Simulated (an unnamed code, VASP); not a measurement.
## Si8N: VASP beside the unnamed code

```
Si N
1.0
     4.65798    2.68929    1.85981
    -4.65798    2.68929    1.85981
     0.00000   -5.37858    1.85981
Si N
8 1
Direct
  0.02306 0.72142 0.52535
  0.97694 0.27858 0.47465
  0.71550 0.71550 0.71550
  0.27858 0.47465 0.97694
  0.47465 0.97694 0.27858
  0.72142 0.52535 0.02306
  0.28450 0.28450 0.28450
  0.52535 0.02306 0.72142
  0.62142 0.32535 0.72306
```

Alike in both runs: task single point; functional LDA; k mesh 6 × 6 × 6; occupations gaussian, width 0.15 eV; no spin polarisation.

|  | VASP | unnamed code |
| --- | --- | --- |
| version | VASP 6.6.1 | unnamed code |
| potentials or method | VASP PAW LDA potentials, release 64 (Si, N) | scalar-relativistic, plane waves, PAW |
| plane-wave cutoff (eV) | 520 | 420 |
| valence electrons in the cell | 37 | 37 |

```csv
,VASP,unnamed code,unnamed code less VASP
gap on the k mesh at the Fermi level (eV),none,none,-
pressure (GPa),14.5,14.5,+0.01
"traceless stress, the component that is largest in VASP (GPa)",-9.61,-9.65,-0.037
rms of the force components (eV/Å),3.674,3.697,+0.0223
```

The unnamed code warns that its potentials were made for another functional, while VASP's fit it. LDA's correlation is that of Perdew and Zunger in VASP and of Perdew and Wang (1992) in the unnamed code. Atom by atom the forces differ by 0.029 eV/Å (rms over components). A gap of «none» marks a metal or a gap that the smearing closes.

Time and hardware:

- unnamed code: 14 s of wall time on 4 threads of an Arm Neoverse V2, started by `dft run input.yaml --threads 4 --pin off --max-ram 8192MiB --backend cpu --events-out ev --progress --plain --runs-dir out`.

Each run was timed once on a host shared with other jobs, which can slow it. A time includes anything else that the run computed. The unnamed code was a development build.
